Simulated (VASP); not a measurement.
# HfSi (P1) in VASP: a series of runs

HfSi is run at these levels: PBEsol; tasks: single point.

Everything below comes from runs of VASP 6.6.1. Logs are shortened: lines on timing, memory, paths and dates and some standing lists are left out, and cuts for length are marked.

### Step 1. The cell of the first run

The typed cell holds 2 atoms: a = 3.607 Å, b = 3.606 Å, c = 3.606 Å, α = 60.04°, β = 60.06°, γ = 60.03°.

### Step 2. Single point, PBEsol

File INCAR:

```
SYSTEM = HfSi
PREC = Accurate ; ENCUT = 500
EDIFF = 1E-6 ; ISMEAR = -1
SIGMA = 0.1 ; LREAL = .False.
LASPH = .True. ; NELM = 120
ALGO = Normal ; ISIF = 2
LWAVE = .False. ; LCHARG = .True.
GGA = PS ; LELF = .True.
LVHAR = .True. ; NBANDS = 14
GGA_COMPAT = .False.
```

File KPOINTS:

```
Automatic mesh
0
Gamma
  6 6 6
  0.5 0.5 0.5
```

File POSCAR:

```
HfSi
1.0
   -0.0020098500      2.5495371300      2.5511247000
    2.5496964800     -0.0012081000      2.5503229500
    2.5501536300      2.5491925300     -0.0016652500
Hf Si
1 1
Direct
    0.9944990000      0.9915780000      0.9702030000
    0.5180230000      0.5024560000      0.5467610000
```

Potentials or basis: VASP PAW PBE potentials, release 64 (Hf_pv, Si).

Run with:

```bash
cat potpaw_PBE.64/Hf_pv/POTCAR potpaw_PBE.64/Si/POTCAR > POTCAR
mpirun -np 1 vasp_std > vasp.out
```

OUTCAR:

```text
SYSTEM = HfSi
   PREC = Accurate
   ENCUT = 500
   EDIFF = 1E-6
   ISMEAR = -1
   LREAL = .False.
   LASPH = .True.
   NELM = 120
   ISIF = 2
   GGA = PS

 ion  position               nearest neighbor table
   1  0.994  0.992  0.970-   2 2.31   2 2.34   2 2.49   2 2.66   2 2.79   2 2.82
   2  0.518  0.502  0.547-   1 2.31   1 2.34   1 2.49   1 2.66   1 2.79   1 2.82

  LATTYP: Found a base centered monoclinic cell.
 ALAT       =    23.6412335141
 B/A-ratio  =     0.1526137902
 C/A-ratio  =     0.6287884999
 COS(beta)  =    -0.9986283369

  Lattice vectors:

 A1 = (  -7.6475367400,  -5.0963134600,  -7.6501053500)
 A2 = (  -5.0958304100,  -7.6470586900,  -7.6509071000)
 A3 = (   7.6455268900,   7.6458505900,  10.2012300500)

Analysis of symmetry for initial positions (statically):
=====================================================================
 Subroutine PRICEL returns:
 Original cell was already a primitive cell.

 Routine SETGRP: Setting up the symmetry group for a
 base centered monoclinic supercell.

 Subroutine GETGRP returns: Found  1 space group operations
 (whereof  1 operations were pure point group operations)
 out of a pool of  4 trial point group operations.

The static configuration has the point symmetry C_1 .

Analysis of symmetry for dynamics (positions and initial velocities):
=====================================================================
 Subroutine PRICEL returns:
 Original cell was already a primitive cell.

 Routine SETGRP: Setting up the symmetry group for a
 base centered monoclinic supercell.

 Subroutine GETGRP returns: Found  1 space group operations
 (whereof  1 operations were pure point group operations)
 out of a pool of  4 trial point group operations.

The dynamic configuration has the point symmetry C_1 .

 Subroutine INISYM returns: Found  1 space group operations
 (whereof  1 operations are pure point group operations),
 and found     1 'primitive' translations

----------------------------------------------------------------------------------------

                                     Primitive cell

  volume of cell :      33.1947

  direct lattice vectors                    reciprocal lattice vectors
    -0.002009850  2.549537130  2.551124700    -0.195852555  0.196054365  0.195897317
     2.549696480 -0.001208100  2.550322950     0.196042087 -0.195987949  0.196020433
     2.550153630  2.549192530 -0.001665250     0.195971937  0.196107332 -0.195830901

  length of vectors
     3.606713303  3.606258553  3.605782698     0.339368967  0.339511099  0.339430151

  position of ions in fractional coordinates (direct lattice)
     0.994499000  0.991578000  0.970203000
     0.518023000  0.502456000  0.546761000

  ion indices of the primitive-cell ions
   primitive index   ion index
                 1           1
                 2           2

----------------------------------------------------------------------------------------

 KPOINTS: Automatic mesh

Automatic generation of k-mesh.
 Grid dimensions read from file:
 generate k-points for:    6    6    6

 Generating k-lattice:

  Cartesian coordinates                     Fractional coordinates (reciprocal lattice)
    -0.032642092  0.032675727  0.032649553     0.166666667  0.000000000  0.000000000
     0.032673681 -0.032664658  0.032670072     0.000000000  0.166666667  0.000000000
     0.032661990  0.032684555 -0.032638484     0.000000000  0.000000000  0.166666667

  Length of vectors
     0.056561495  0.056585183  0.056571692

  Shift w.r.t. Gamma in fractional coordinates (k-lattice)
     0.500000000  0.500000000  0.500000000

 Subroutine IBZKPT returns following result:
 ===========================================

 Found    108 irreducible k-points:

 Following reciprocal coordinates:
            Coordinates               Weight
  0.083333  0.083333  0.083333      2.000000
  0.250000  0.083333  0.083333      2.000000
  0.416667  0.083333  0.083333      2.000000
 -0.416667  0.083333  0.083333      2.000000
 -0.250000  0.083333  0.083333      2.000000
 -0.083333  0.083333  0.083333      2.000000
[... 16 lines left out ...]
 -0.250000 -0.416667  0.083333      2.000000
 -0.083333 -0.416667  0.083333      2.000000
 [... further k-points ...]
   k-points           NKPTS =    108   k-points in BZ     NKDIM =    108   number of bands    NBANDS=     14
   number of dos      NEDOS =    301   number of ions     NIONS =      2
   total plane-waves  NPLWV =  21952
   dimension x,y,z NGX =    28 NGY =   28 NGZ =   28
   dimension x,y,z NGXF=    56 NGYF=   56 NGZF=   56
   ions per type =               1   1
   NGX,Y,Z   is equivalent  to a cutoff of  12.91, 12.91, 12.91 a.u.
   NGXF,Y,Z  is equivalent  to a cutoff of  25.81, 25.82, 25.82 a.u.
 SYSTEM =  HfSi
   PREC   = accura    normal or accurate (medium, high low for compatibility)
   ISTART =      0    job   : 0-new  1-cont  2-samecut
   ICHARG =      2    charge: 1-file 2-atom 10-const
   ISPIN  =      1    spin polarized calculation?
   LNONCOLLINEAR =      F non collinear calculations
   LSORBIT =      F    spin-orbit coupling
   LASPH  =      T    aspherical Exc in radial PAW
   ENCUT  =  500.0 eV  36.75 Ry    6.06 a.u.   6.58  6.58  6.57*2*pi/ulx,y,z
   NELM   =    120;   NELMIN=  2; NELMDL= -5     # of ELM steps
   EDIFF  = 0.1E-05   stopping-criterion for ELM
   LREAL  =      F    real-space projection
[... 7 lines left out ...]
   TEBEG  =    0.0;   TEEND  =   0.0 temperature during run
   PSTRESS=    0.0 pullay stress
   NELECT =      14.0000    total number of electrons
   NUPDOWN=      -1.0000    fix difference up-down
   EMIN   =  10.00;   EMAX   =-10.00  energy-range for DOS
   EFERMI =   0.00;   METHOD = LEGACY
   ISMEAR =    -1;   SIGMA  =   0.10  broadening in eV -4-tet -1-fermi 0-gaus
   EFERMI_NEDOS =   21; number of points for ismear=-14 and -15
   IALGO  =     38    algorithm
   IMIX   =      4    mixing-type and parameters
     AMIX     =   0.40;   BMIX     =  1.00
     AMIX_MAG =   1.60;   BMIX_MAG =  1.00
  volume/ion in A,a.u.               =      16.60       112.00
  Fermi-wavevector in a.u.,A,eV,Ry     =   1.227707  2.320030 20.507575  1.507264
  Thomas-Fermi vector in A             =   2.362660
   LORBIT       =      0    0 simple, 1 ext, 2 COOP (PROOUT), +10 PAW based schemes
   GGA     = PS    functional components
   LHFCALC =     F    Hartree Fock is set to
   AEXX    =    0.0000 exact exchange contribution
   IVDW    =     0    specifies the selected vdW correction
   LEPSILON=     F    determine dielectric tensor
   LRPA    =     F    only Hartree local field effects (RPA)
 non-spin polarized calculation
  energy-cutoff  :      500.00
  volume of cell :       33.19
 maximum number of plane-waves:       872
 NGX is ok and might be reduce to    28
   NGX = 13   NGY = 13   NGZ = 13

 number of electron      13.9999999 magnetization

 Free energy of the ion-electron system (eV)
  ---------------------------------------------------
  ext. energy  EPLUGINS =         0.00000000
  ---------------------------------------------------
  free energy    TOTEN  =       -16.35825523 eV

  energy without entropy =      -16.34648760  energy(sigma->0) =      -16.35237141

 E-fermi :   7.2128     XC(G=0): -11.6842

 val. band max:        7.2028861764   @ k =  -0.0833   0.4167   0.4167
 cond. band min:       7.2174907926   @ k =   0.4167  -0.0833   0.4167
 fundamental gap:      0.0146046162
 Fermi energy:         7.2128334362

 k-point     1 :       0.0833    0.0833    0.0833
  band No.  band energies     occupation
      1     -22.9473      2.00000
      2     -22.9146      2.00000
      3     -22.8840      2.00000
      4      -3.6176      2.00000
      5       6.2141      1.99991
      6       6.5799      1.99644
      7       6.7661      1.97730
      8       7.5045      0.10267
      9       7.9545      0.00120
     10      10.8302      0.00000
     11      11.6597      0.00000
     12      11.7611      0.00000
     13      15.5068      0.00000
     14      17.1070      0.00000

 k-point     2 :       0.2500    0.0833    0.0833
  band No.  band energies     occupation
      1     -23.0283      2.00000
      2     -22.9277      2.00000
      3     -22.9072      2.00000
      4      -2.8341      2.00000
      5       4.8970      2.00000
      6       6.0661      1.99998
      7       6.2314      1.99989
      8       7.5873      0.04618
      9       8.4037      0.00001
     10      10.1981      0.00000
     11      13.0854      0.00000
     12      14.2654      0.00000
     13      16.9893      0.00000
     14      17.6082      0.00000

 k-point     3 :       0.4167    0.0833    0.0833
  band No.  band energies     occupation
      1     -23.1652      2.00000
      2     -22.9447      2.00000
      3     -22.9308      2.00000
      4      -1.1103      2.00000
      5       2.7809      2.00000
      6       5.2034      2.00000
      7       5.3863      2.00000
      8       9.0039      0.00000
      9       9.4551      0.00000
     10      10.7191      0.00000
     11      13.7450      0.00000
     12      14.9668      0.00000
     13      16.5140      0.00000
     14      17.5298      0.00000
[... 324 lines left out ...]
 k-point    23 :      -0.2500   -0.4167    0.0833
  band No.  band energies     occupation
      1     -23.1223      2.00000
      2     -23.0336      2.00000
      3     -22.9844      2.00000
      4      -0.7573      2.00000
      5       3.3431      2.00000
      6       4.2989      2.00000
      7       6.2192      1.99990
      8       7.9718      0.00101
      9      10.6460      0.00000
     10      11.0530      0.00000
     11      12.6388      0.00000
     12      14.2237      0.00000
     13      15.3090      0.00000
     14      18.4984      0.00000

 k-point    24 :      -0.0833   -0.4167    0.0833
  band No.  band energies     occupation
      1     -23.1849      2.00000
      2     -22.9713      2.00000
      3     -22.9444      2.00000
      4      -0.3632      2.00000
      5       2.2064      2.00000
      6       4.7405      2.00000
      7       5.4909      2.00000
      8       8.8144      0.00000
      9      10.5689      0.00000
     10      10.9644      0.00000
     11      12.9909      0.00000
     12      14.5067      0.00000
     13      15.8042      0.00000
     14      17.7171      0.00000

 [... further k-points ...]

------------------------ aborting loop because EDIFF is reached ----------------------------------------

  FORCE on cell =-STRESS in cart. coord.  units (eV):
  Direction    XX          YY          ZZ          XY          YZ          ZX
  --------------------------------------------------------------------------------------
  -------------------------------------------------------------------------------------
  Total        6.0653277      7.0592009      3.5408700     -1.9408327     -0.7918056     -0.6880964
  in kB      292.7496699    340.7200453    170.9039570    -93.6764118    -38.2173621    -33.2117229
  external PRESSURE =     268.1245574 kB  Pullay stress =       0.0000000 kB

 VOLUME and BASIS-vectors are now :
 -----------------------------------------------------------------------------
  energy-cutoff  :      500.00
  volume of cell :       33.19
      direct lattice vectors                 reciprocal lattice vectors
    -0.002009850  2.549537130  2.551124700    -0.195852555  0.196054365  0.195897317
     2.549696480 -0.001208100  2.550322950     0.196042087 -0.195987949  0.196020433
     2.550153630  2.549192530 -0.001665250     0.195971937  0.196107332 -0.195830901

 POSITION                                       TOTAL-FORCE (eV/Angst)
 -----------------------------------------------------------------------------------
      5.00039      5.00755      5.06432         3.156872      3.883153      0.960315
      2.67439      2.71391      2.60206        -3.156872     -3.883153     -0.960315
 -----------------------------------------------------------------------------------
    total drift:                               -0.000078     -0.000047      0.000065

  FREE ENERGIE OF THE ION-ELECTRON SYSTEM (eV)
  ---------------------------------------------------
  free  energy   TOTEN  =       -16.3582552253 eV

  energy  without entropy=      -16.3464876011  energy(sigma->0) =      -16.35237141
```

Wall time 52 s (1 thread of Intel Xeon (Emerald Rapids), shared host); peak memory 0.19 GiB.

Results:

```yaml
Free_energy: -16.3583 eV
Pressure: 26.8 GPa
Largest_force: 5.096 eV/Å
Band_gap_on_the_k_mesh: 0.09 eV (least direct gap 0.55 eV)
```

Forces in eV/Å, atoms in the order of the input:
```
Hf   3.157  3.883  0.960
Si  -3.157 -3.883 -0.960
```

Caveat: the stress differs along the axes, from 17 to 34 GPa; the smearing spreads over this small gap; the PAW data sets were made with another functional, which shifts forces and pressure a little; spin-orbit coupling is left out, which moves the levels of the heavy elements; a shifted mesh leaves out Γ, where band edges can lie.

### Step 3. Single point, PBEsol, collinear spin

File INCAR:

```
PREC     = Accurate       # precision mode
ENCUT    = 500            # plane-wave cutoff, eV
EDIFF    = 1E-6           # SCF threshold, eV
ISMEAR   = -1             # smearing method
SIGMA    = 0.1            # smearing width, eV
LREAL    = F              # projectors in reciprocal space
LASPH    = T              # aspherical terms in the spheres
NELM     = 200            # most SCF steps
ALGO     = Normal         # electronic algorithm
ISIF     = 2              # what is computed and relaxed
LWAVE    = F              # write WAVECAR
LCHARG   = T              # write CHGCAR
ISPIN    = 2              # spin polarisation
MAGMOM   = 3 3            # initial moments
LORBIT   = 11             # projections on sites
LMAXMIX  = 4              # l up to which the mixer works
GGA      = PS             # functional
LELF     = T              # ELF
LVHAR    = T            
NBANDS   = 18             # bands
GGA_COMPAT= F
```

KPOINTS is that of step 2.

POSCAR is that of step 2.

Potentials or basis: VASP PAW PBE potentials, release 64 (Hf_pv, Si).

Run with:

```bash
cat potpaw_PBE.64/Hf_pv/POTCAR potpaw_PBE.64/Si/POTCAR > POTCAR
mpirun -np 1 vasp_std > vasp.out
```

Run time: 1.9 min. Hardware: 1 thread of Intel Xeon (Emerald Rapids), shared host; peak memory 0.24 GiB.

It converged, with:

```yaml
Free_energy: -16.3583 eV
Pressure: 26.8 GPa
Largest_force: 5.096 eV/Å
Band_gap_on_the_k_mesh: 0.09 eV (least direct gap 0.55 eV)
Net_moment: 0.00 μB per cell
Valence_electrons_inside_the_program's_atomic_spheres: Hf 8.80; Si 1.91
```

Forces in eV/Å, atoms in the order of the input:
```
Hf   3.157  3.883  0.960
Si  -3.157 -3.883 -0.960
```

Stress tensor (GPa, compression positive):
```
29.28 -9.36 -3.32
-9.36 34.08 -3.82
-3.32 -3.82 17.11
```

Levels at points of the mesh, in eV from the valence-band top:
Spin up:
| k point | band 4 | band 5 | band 6 | band 7 | band 8 | band 9 | band 10 | band 11 |
| --- | --- | --- | --- | --- | --- | --- | --- | --- |
| (0.08, 0.08, 0.08) | -10.84 | -1.00 | -0.64 | -0.45 | 0.29 | 0.74 | 3.61 | 4.44 |
Spin down:
```csv
k point,band 3,band 4,band 5,band 6,band 7,band 8,band 9,band 10,band 11,band 12
"(0.08, 0.08, 0.08)",-30.10,-10.84,-1.00,-0.64,-0.45,0.29,0.74,3.61,4.44,4.54
```

Caveat: the stress differs along the axes, from 17 to 34 GPa; the smearing spreads over this small gap; the PAW data sets were made with another functional, which shifts forces and pressure a little; spin-orbit coupling is left out, which moves the levels of the heavy elements; a shifted mesh leaves out Γ, where band edges can lie. A k mesh can miss the band edges.

The gap in the log of VASP goes by the Fermi energy; the results here count the filled bands.